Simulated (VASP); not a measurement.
Wanted: the native input for a VASP 6.6.1 run.

```
Task                   : single point
Functional             : PBE
Dispersion             : D3(BJ)
Potentials or basis    : VASP PAW PBE potentials, release 64 (Pt, S)
Cutoff                 : 400 eV
k mesh                 : 6 × 6 × 1
Occupations            : gaussian, width 0.1 eV
Spin                   : no spin polarisation
Dipole correction      : yes
Further INCAR settings : ALGO = Normal; EDIFF = 1e-06; NBANDS = 18; NELMDL = -8
```

The structure of PtS2 lies in POSCAR:

```
PtS2
1.0
    3.2804505600      0.0000000000      0.0000000000
   -1.6402252800      2.8409535208      0.0000000000
    0.0000000000      0.0000000000     32.0000000000
Pt S
1 2
Direct
    0.0000000000      0.0000000000      0.5000000000
    0.3333333333      0.6666666667      0.5434742254
    0.6666666667      0.3333333333      0.4565257746
```

The input as run:

INCAR

```
SYSTEM = PtS2
  ALGO = Normal
  DIPOL = 0.5 0.5 0.500
  EDIFF = 1E-6
  ENCUT = 400
  GGA = PE
  GGA_COMPAT = .False.
  IDIPOL = 3
  ISIF = 2
  ISMEAR = 0
  IVDW = 12
  LASPH = .True.
  LCHARG = .True.
  LDIPOL = .True.
  LELF = .True.
  LREAL = .False.
  LVACPOTAV = .True.
  LVHAR = .True.
  LWAVE = .False.
  NBANDS = 18
  NELM = 120
  NELMDL = -8
  PREC = Accurate
  SIGMA = 0.1
```

KPOINTS

```
k-points
0
Gamma
  6 6 1
  0 0 0
```

Potentials or basis: VASP PAW PBE potentials, release 64 (Pt, S).

The run is started by

```console
$ cat potpaw_PBE.64/Pt/POTCAR potpaw_PBE.64/S/POTCAR > POTCAR
$ mpirun -np 1 vasp_std > vasp.out
```

It gave:

The largest force is 0.116 eV/Å and the band gap on the k mesh is 1.57 eV, indirect (least direct gap 1.78 eV). The dispersion energy per atom is -0.315 eV and the ionisation potential of the upper face is 5.83 eV.

Caveat: spin-orbit coupling is left out, which moves the levels of the heavy elements.

It took 48 s on 1 thread of Intel(R) Xeon(R) Platinum 8488C (Sapphire Rapids), with other jobs on the host, peak memory 0.33 GiB.
